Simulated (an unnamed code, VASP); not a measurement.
## ZnO: VASP beside the unnamed code

The input INCAR:

```
PREC = Accurate
ENCUT = 520
EDIFF = 1E-7
ISMEAR = 0
SIGMA = 0.05
LREAL = False
LASPH = True
NELM = 80
ALGO = Normal
ISIF = 2
LWAVE = False
LCHARG = True
LELF = True
LVHAR = True
NBANDS = 26
```

KPOINTS

```
regular mesh
0
Gamma
  12 12 6
```

The input POSCAR:

```
ZnO
1.0
    3.1871780739      0.0000000000      0.0000000000
   -1.5935890369      2.7601771784      0.0000000000
    0.0000000000      0.0000000000      5.1531926628
Zn O
2 2
Direct
    0.3333333333      0.6666666667      0.0018514197
    0.6666666667      0.3333333333      0.5018514197
    0.3333333333      0.6666666667      0.3350338920
    0.6666666667      0.3333333333      0.8350338920
```

Input for the unnamed code:

```yaml
crystal:
  lattice:
    - [3.1871780739, 0.0, 0.0]
    - [-1.5935890369, 2.7601771784, 0.0]
    - [0.0, 0.0, 5.1531926628]
  atoms:
    - { symbol: Zn, position: [0.3333333333, 0.6666666667, 0.0018514197] }
    - { symbol: Zn, position: [0.6666666667, 0.3333333333, 0.5018514197] }
    - { symbol: O, position: [0.3333333333, 0.6666666667, 0.335033892] }
    - { symbol: O, position: [0.6666666667, 0.3333333333, 0.835033892] }
basis:
  ecutwfc: 520.0
kpoints:
  mp_grid: { grid: [12, 12, 6] }
hamiltonian:
  xc: lda
  pseudopotentials: { kind: paw, paw: { folder: soft_1 } }
scf:
  occupations: { method: gaussian, width: 0.05 }
output:
  forces: true
  stress: true
  eigenvalues: true
  write_density: true
  write_potential: true
  elf: true
  volumetric_format: npy
```

Alike in both runs: task single point; functional LDA; k mesh 12 × 12 × 6; occupations gaussian, width 0.05 eV; no spin polarisation.

|  | VASP | unnamed code |
| --- | --- | --- |
| version | VASP 6.6.1 | unnamed code |
| potentials or method | VASP PAW LDA potentials, release 64 (Zn, O), cutoff 520 eV | scalar-relativistic, plane waves, PAW |
| valence electrons in the cell | 36 | 36 |

The unnamed code gave:

```
gap on the k mesh at the Fermi level (eV)                     : 1.02
least direct gap on the mesh (eV)                             : 1.02
pressure (GPa)                                                : 7.1
traceless stress, the component that is largest in VASP (GPa) : 28.68
rms of the force components (eV/Å)                            : 2.086
```

Problem. Estimate VASP's values.

Solution. gap on the k mesh at the Fermi level (eV): 1.03; least direct gap on the mesh (eV): 1.03; pressure (GPa): 8.6; traceless stress, the component that is largest in VASP (GPa): 30.32; rms of the force components (eV/Å): 2.187.

LDA's correlation is that of Perdew and Zunger in VASP and of Perdew and Wang (1992) in the unnamed code. Atom by atom the forces differ by 0.101 eV/Å (rms over components).

Cost of the runs:

|  | VASP | unnamed code |
| --- | --- | --- |
| wall time | not given | 29 s |
| run on | 1 core | 1 thread |
| processor | AMD EPYC 7R13 | Arm Neoverse N1 |
| launch command | `mpirun -np 1 vasp_std > vasp.out` | `dft run input.yaml --threads 1 --pin off --max-ram 2048MiB --backend cpu --events-out ev --progress --plain --runs-dir out` |

Each time is that of a single run on a host shared with other jobs, which can slow it. A time includes anything else that the run computed. The unnamed code was a development build. These times show the scale of the cost.
